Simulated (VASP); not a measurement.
Input of a VASP 6.6.1 run:

File INCAR:

```
ALGO = Normal
EDIFF = 1E-6
ENCUT = 500
GGA = PE
GGA_COMPAT = False
ISIF = 2
ISMEAR = 0
LASPH = True
LCHARG = True
LELF = True
LREAL = False
LVHAR = True
LWAVE = False
NBANDS = 72
NELM = 120
PREC = Accurate
SIGMA = 0.1
```

KPOINTS

```
k-points
0
Gamma
  4 2 4
```

The input POSCAR:

```
TePb3Se2
1.0
    0.0000000000     -4.4921282000      0.0000000000
    8.9842564000      0.0000000000      0.0000000000
   -2.2460641000      2.2460641000      9.4958215000
Te Pb Se
2 6 4
Direct
    0.0000000000      0.0000000000      0.0000000000
    0.0000000000      0.5000000000      0.0000000000
    0.8280610000      0.4140305000      0.6561220000
    0.8280610000      0.9140305000      0.6561220000
    0.5000000000      0.2500000000      1.0000000000
    0.5000000000      0.7500000000      0.0000000000
    0.1719390000      0.0859695000      0.3438780000
    0.1719390000      0.5859695000      0.3438780000
    0.6663190000      0.3331595000      0.3326380000
    0.6663190000      0.8331595000      0.3326380000
    0.3336810000      0.1668405000      0.6673620000
    0.3336810000      0.6668405000      0.6673620000
```

Potentials or basis: VASP PAW PBE potentials, release 64 (Te, Pb_d, Se).

The run is started by

```console
$ cat potpaw_PBE.64/Te/POTCAR potpaw_PBE.64/Pb_d/POTCAR potpaw_PBE.64/Se/POTCAR > POTCAR
$ mpirun -np 1 vasp_std > vasp.out
```

Question: Predict the pressure.

Answer: 0.0 GPa.

Question: What does it give for the band gap on the k mesh?

Answer: 0.43 eV.

Forces in eV/Å, atoms in the order of the input:
```
Te   0.000  0.000  0.000
Te   0.000  0.000  0.000
Pb   0.000  0.000  0.000
Pb   0.000  0.000  0.000
Pb   0.000  0.000  0.000
Pb   0.000  0.000  0.000
Pb   0.000  0.000  0.000
Pb   0.000  0.000  0.000
Se   0.000  0.000  0.005
Se   0.000  0.000  0.005
Se   0.000  0.000 -0.005
Se   0.000  0.000 -0.005
```

Caveat: spin-orbit coupling is left out, which moves the levels of the heavy elements. A k mesh can miss the band edges.

The PBE single point behind this (12 atoms in its input) took 10 min on one MPI rank of Intel Xeon 8259CL. The host was shared, so the time is rough.
